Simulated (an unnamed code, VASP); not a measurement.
# SnSe2: VASP beside the unnamed code

POSCAR

```
SnSe2
1.0
    3.6471089073      0.0000000000      0.0000000000
   -1.8235544536      3.1584889641      0.0000000000
    0.0000000000      0.0000000000     30.5319178408
Sn Se
1 2
Direct
    0.3333333333      0.6666666667      0.2947734907
    0.6666666667      0.3333333333      0.3509771882
    0.6666666667      0.3333333333      0.2385697932
```

The input INCAR.step1:

```
SYSTEM = SnSe2
ALGO     = Normal         ! electronic algorithm
DIPOL    = 0.5 0.5 0.295
EDIFF    = 1E-5           ! SCF threshold, eV
ENCUT    = 520            ! plane-wave cutoff, eV
GGA      = PE             ! functional
IDIPOL   = 3            
ISIF     = 2              ! what is computed and relaxed
ISMEAR   = -1             ! smearing method
LASPH    = .TRUE.         ! aspherical terms in the spheres
LCHARG   = .FALSE.        ! write CHGCAR
LDIPOL   = .TRUE.       
LREAL    = .FALSE.        ! projectors in reciprocal space
LWAVE    = .TRUE.         ! write WAVECAR
NBANDS   = 20             ! bands
NELM     = 100            ! most SCF steps
PREC     = Accurate       ! precision mode
SIGMA    = 0.02           ! smearing width, eV
```

The input INCAR.step2:

```
SYSTEM = SnSe2
ALGO     = Normal         ! electronic algorithm
DIPOL    = 0.5 0.5 0.295
EDIFF    = 1E-7           ! SCF threshold, eV
ENCUT    = 520            ! plane-wave cutoff, eV
GGA      = PE             ! functional
HFSCREEN = 0.2079         ! screening, 1/A
IDIPOL   = 3            
ISIF     = 2              ! what is computed and relaxed
ISMEAR   = -1             ! smearing method
ISTART   = 1            
LASPH    = .TRUE.         ! aspherical terms in the spheres
LCHARG   = .FALSE.        ! write CHGCAR
LDIPOL   = .TRUE.       
LHFCALC  = .TRUE.         ! exact exchange
LREAL    = .FALSE.        ! projectors in reciprocal space
LWAVE    = .FALSE.        ! write WAVECAR
NBANDS   = 20             ! bands
NELM     = 100            ! most SCF steps
PREC     = Accurate       ! precision mode
PRECFOCK = Normal       
SIGMA    = 0.02           ! smearing width, eV
```

KPOINTS

```
k-points
0
G
  6 6 1
  0 0 0
```

Input for the unnamed code:

```yaml
crystal:
  lattice:
    - [3.6471089073, 0.0, 0.0]
    - [-1.8235544536, 3.1584889641, 0.0]
    - [0.0, 0.0, 30.5319178408]
  atoms:
    - { symbol: Sn, position: [0.3333333333, 0.6666666667, 0.2947734907] }
    - { symbol: Se, position: [0.6666666667, 0.3333333333, 0.3509771882] }
    - { symbol: Se, position: [0.6666666667, 0.3333333333, 0.2385697932] }
  periodic: [true, true, false]
kpoints:
  mp_grid: { grid: [6, 6, 1] }
  band_path:
    path:
      - [0.0, 0.0, 0.0]
      - [0.5, 0.0, 0.0]
      - [0.3333333333, 0.3333333333, 0.0]
      - [0.0, 0.5, 0.0]
    npoints: 1
hamiltonian:
  xc: hse06
scf:
  occupations: { method: fermi_dirac, width: 0.02 }
  n_extra_bands: 4
output:
  forces: true
  stress: true
  eigenvalues: true
```

Change from the starting cell: hydrostatic strain -3.0%.

Alike in both runs: task single point; functional HSE06; k mesh 6 × 6 × 1; occupations fermi-dirac, width 0.02 eV; no spin polarisation.

|  | VASP | unnamed code |
| --- | --- | --- |
| version | VASP 6.6.1 | unnamed code |
| potentials or method | VASP PAW PBE potentials, release 64 (Sn_d, Se) | plane waves, PAW |
| plane-wave cutoff (eV) | 520 | 420 |
| valence electrons in the cell | 26 | 46 |

The unnamed code gave:

- rms of the force components (eV/Å): 0.087

Task: What did VASP give for the same quantities?

Result: rms of the force components (eV/Å): 0.093.

Atom by atom the forces differ by 0.006 eV/Å (rms over components). The functional is the same, so the differences come from potentials, cutoffs and numerics. VASP's potentials hold 26 valence electrons a cell and the unnamed code's 46, so a difference there can come from the potentials and not from the codes. The unnamed code's warnings: stress exchange threshold loose, stress scf threshold loose.

How long it took:

|  | VASP | unnamed code |
| --- | --- | --- |
| wall time | not given | 127 s |
| run on | 1 core | 4 threads |
| processor | AMD EPYC 7R43 (Zen 3) | Arm Neoverse V2 |
| launch command | `mpirun -np 1 vasp_std > vasp.out` | `dft run input.yaml --threads 4 --pin off --max-ram 5529MiB --backend cpu --events-out ev --progress --plain --runs-dir out` |

Each run was timed once on a host shared with other jobs, which can slow it. A time includes anything else that the run computed. The unnamed code was a development build.
